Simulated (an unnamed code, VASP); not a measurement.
OsPd in VASP and in the unnamed code

Contents of POSCAR:

```
OsPd
1.0
    3.0474099161      0.0000000000      0.0000000000
    0.0000000000      3.0474099161      0.0000000000
    0.0000000000      0.0000000000      3.0474099161
Pd Os
1 1
Direct
    0.5000000000      0.5000000000      0.5000000000
    0.0000000000      0.0000000000      0.0000000000
```

File INCAR.step1:

```
SYSTEM = OsPd
PREC = Accurate ; ENCUT = 520
ISMEAR = 0 ; SIGMA = 0.1
LREAL = .FALSE. ; LASPH = .TRUE.
NELM = 60 ; NBANDS = 16
GGA = PE ; ALGO = Normal
EDIFF = 1E-4 ; LWAVE = .TRUE.
LCHARG = .FALSE.
```

INCAR.step2

```
SYSTEM = OsPd
PREC = Accurate ; ENCUT = 520
EDIFF = 1E-6 ; ISMEAR = 0
SIGMA = 0.1 ; LREAL = .FALSE.
LASPH = .TRUE. ; NELM = 60
ALGO = Normal ; ISIF = 2
LWAVE = .FALSE. ; LCHARG = .FALSE.
METAGGA = R2SCAN ; LMIXTAU = .TRUE.
NBANDS = 16 ; ISTART = 1
```

File KPOINTS:

```
Automatic mesh
0
G
  6 6 6
  0 0 0
```

Input for the unnamed code:

```yaml
crystal:
  lattice:
    - [3.0474099161, 0.0, 0.0]
    - [0.0, 3.0474099161, 0.0]
    - [0.0, 0.0, 3.0474099161]
  atoms:
    - { symbol: Pd, position: [0.5, 0.5, 0.5] }
    - { symbol: Os, position: [0.0, 0.0, 0.0] }
basis:
  ecutwfc: 500
kpoints:
  mp_grid: { grid: [6, 6, 6] }
hamiltonian:
  xc: r2scan
scf:
  occupations: { method: gaussian, width: 0.1 }
  lower_state_search: "off"
output:
  forces: true
  stress: true
  eigenvalues: true
```

Alike in both runs: task single point; functional r2SCAN; k mesh 6 × 6 × 6; occupations gaussian, width 0.1 eV; no spin polarisation.

|  | VASP | unnamed code |
| --- | --- | --- |
| version | VASP 6.6.1 | unnamed code |
| potentials or method | VASP PAW PBE potentials, release 64 (Pd, Os) | scalar-relativistic, plane waves, PAW |
| plane-wave cutoff (eV) | 520 | 500 |
| valence electrons in the cell | 18 | 34 |

```csv
,VASP,unnamed code,unnamed code less VASP
gap on the k mesh at the Fermi level (eV),none,none,-
pressure (GPa),8.8,7.9,-0.85
```

VASP's potentials were made for PBE, not for r2SCAN. A gap of «none» marks a metal or a gap that the smearing closes. With one functional, cell and mesh, what is left measures potentials, basis and numerics. VASP's potentials hold 18 valence electrons a cell and the unnamed code's 34, so a difference there can come from the potentials and not from the codes.

Spin-orbit coupling is off throughout.

Run times:

|  | VASP | unnamed code |
| --- | --- | --- |
| wall time | not given | 2.6 s |
| run on | 1 core | 1 thread |
| processor | AMD EPYC 7R13 (Zen 3) | Intel Xeon at 2.7 GHz |
| launch command | `mpirun -np 1 vasp_std > vasp.out` | `dft run input.yaml --threads 1 --pin off --max-ram 2560MiB --backend cpu --events-out ev --progress --plain --runs-dir out` |

Each run was timed once on a shared host, so it is rough. A run may also have computed things that aren't shown. The unnamed code was a development build. These times show the scale of the cost.
